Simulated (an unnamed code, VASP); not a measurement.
Two plane-wave programs on SiC

The input INCAR:

```
SYSTEM = SiC
PREC = Accurate
ENCUT = 520
EDIFF = 1E-7
ISMEAR = -4
SIGMA = 0.1
LREAL = .False.
LASPH = .True.
NELM = 60
ALGO = Normal
ISIF = 2
LWAVE = .False.
LCHARG = .True.
GGA = PE
LELF = .True.
LVHAR = .True.
NBANDS = 11
```

File KPOINTS:

```
Automatic mesh
0
Gamma
  26 26 26
  0 0 0
```

File POSCAR:

```
SiC
1.0
   -1.4344507242      1.4344507242      2.0280771166
    1.4344507242     -1.4344507242      2.0280771166
    1.4344507242      1.4344507242     -2.0280771166
Si C
1 1
Direct
    0.5000000000      0.5000000000      0.0000000000
    0.0000000000      0.0000000000      0.0000000000
```

Input for the unnamed code:

```yaml
crystal:
  lattice:
    - [-1.4344507242, 1.4344507242, 2.0280771166]
    - [1.4344507242, -1.4344507242, 2.0280771166]
    - [1.4344507242, 1.4344507242, -2.0280771166]
  atoms:
    - { symbol: Si, position: [0.5, 0.5, 0.0] }
    - { symbol: C, position: [0.0, 0.0, 0.0] }
basis:
  ecutwfc: 420
kpoints:
  mp_grid: { grid: [26, 26, 26] }
hamiltonian:
  xc: pbe
scf:
  occupations: { method: tetrahedron_uncorrected }
  lower_state_search: standard
output:
  forces: true
  eigenvalues: true
  stress: true
```

Alike in both runs: task single point; functional PBE; k mesh 26 × 26 × 26; no spin polarisation.

|  | VASP | unnamed code |
| --- | --- | --- |
| version | VASP 6.6.1 | unnamed code |
| potentials or method | VASP PAW PBE potentials, release 64 (Si, C) | scalar-relativistic, plane waves, PAW |
| plane-wave cutoff (eV) | 520 | 420 |
| occupations | tetrahedron | tetrahedron-uncorrected |
| valence electrons in the cell | 8 | 8 |

```tsv
	VASP	unnamed code	unnamed code less VASP
gap on the k mesh at the Fermi level (eV)	none	none	-
pressure (GPa)	-0.1	-0.2	-0.16
traceless stress, the component that is largest in VASP (GPa)	-0.07	0.01	+0.081
```

A gap of «none» marks a metal or a gap that the smearing closes. The unnamed code's warnings: band table not solved further.

Cost of the runs:

- unnamed code: 9.2 s of wall time on 1 thread of an Arm Neoverse V2, started by `dft run input.yaml --threads 1 --pin off --max-ram 2560MiB --backend cpu --events-out ev --progress --plain --runs-dir out`.

Each run was timed once on a shared host, so it is rough. A run may also have computed things that aren't shown. The unnamed code was a development build.
